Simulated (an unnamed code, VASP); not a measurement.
## One calculation of NaH, two programs

INCAR

```
SYSTEM = NaH
PREC     = Accurate       ! precision mode
ENCUT    = 600            ! plane-wave cutoff, eV
EDIFF    = 1E-7           ! SCF threshold, eV
ISMEAR   = 0              ! smearing method
SIGMA    = 0.1            ! smearing width, eV
LREAL    = .FALSE.        ! projectors in reciprocal space
LASPH    = .TRUE.         ! aspherical terms in the spheres
NELM     = 80             ! most SCF steps
ALGO     = Normal         ! electronic algorithm
ISIF     = 3              ! what is computed and relaxed
LWAVE    = .FALSE.        ! write WAVECAR
LCHARG   = .FALSE.        ! write CHGCAR
GGA      = PE             ! functional
IBRION   = 2              ! ionic algorithm
NSW      = 90             ! ionic steps
EDIFFG   = -0.04          ! ionic threshold
```

File KPOINTS:

```
regular mesh
0
G
  6 6 6
  0 0 0
```

File POSCAR:

```
NaH
1.0
    1.4739514200      0.8509862500      7.5688560800
   -1.4739514200      0.8509862500      7.5688560800
    0.0000000000     -1.7019725000      7.5688560800
Na H
3 3
Direct
    0.5000000000      0.5000000000      0.5000000000
    0.6187099800      0.6187099800      0.6187099800
    0.3812900200      0.3812900200      0.3812900200
    0.0000000000      0.0000000000      0.0000000000
    0.7766360000      0.7766360000      0.7766360000
    0.2233640000      0.2233640000      0.2233640000
```

Input for the unnamed code:

```yaml
crystal:
  lattice:
    - [1.47395142, 0.85098625, 7.56885608]
    - [-1.47395142, 0.85098625, 7.56885608]
    - [0.0, -1.7019725, 7.56885608]
  atoms:
    - { symbol: Na, position: [0.5, 0.5, 0.5] }
    - { symbol: Na, position: [0.61870998, 0.61870998, 0.61870998] }
    - { symbol: Na, position: [0.38129002, 0.38129002, 0.38129002] }
    - { symbol: H, position: [0.0, 0.0, 0.0] }
    - { symbol: H, position: [0.776636, 0.776636, 0.776636] }
    - { symbol: H, position: [0.223364, 0.223364, 0.223364] }
basis:
  ecutwfc: 420
kpoints:
  mp_grid: { grid: [6, 6, 6] }
hamiltonian:
  xc: pbe
scf:
  occupations: { method: gaussian, width: 0.1 }
  lower_state_search: "off"
output:
  forces: true
  stress: true
  eigenvalues: true
relax:
  adjacent_minimum: "off"
  f_tol: 0.04
  max_steps: 70
  cell: { stress_tol: 0.4 }
```

Alike in both runs: task relaxation of cell and atoms; functional PBE; k mesh 6 × 6 × 6; occupations gaussian, width 0.1 eV; no spin polarisation.

```csv
,VASP,unnamed code
version,VASP 6.6.1,unnamed code
potentials or method,"VASP PAW PBE potentials, release 64 (Na_pv, H), cutoff 600 eV","scalar-relativistic, plane waves, PAW"
valence electrons in the cell,24,30
```

The unnamed code gave:

```
gap on the k mesh at the Fermi level, each at its own relaxed structure (eV) : 3.52
relaxed volume (Å³/atom)                                                     : 14.07
relaxed length of the cell vector where the two differ most in proportion (Å)              : 8.872
```

Question: Estimate VASP's values.

Answer: gap on the k mesh at the Fermi level, each at its own relaxed structure (eV): 3.50; relaxed volume (Å³/atom): 14.17; relaxed length of the cell vector where the two differ most in proportion (Å): 8.900.

VASP's potentials hold 24 valence electrons a cell and the unnamed code's 30, so a difference there can come from the potentials and not from the codes.

Noted on VASP's run: the volume moved by over 15 %.

Run times:

|  | unnamed code | VASP |
| --- | --- | --- |
| wall time | 22 s | not given |
| run on | 1 thread | 1 core |
| processor | Arm Neoverse V1 | Intel Xeon 6975P-C (Granite Rapids) |
| launch command | `dft run input.yaml --threads 1 --pin off --max-ram 2560MiB --backend cpu --events-out ev --progress --plain --runs-dir out` | `mpirun -np 1 vasp_std > vasp.out` |

Each time is that of a single run on a host shared with other jobs, which can slow it. The unnamed code's time covers its whole relaxation, of 8 steps. The unnamed code was a development build. These times show the scale of the cost.
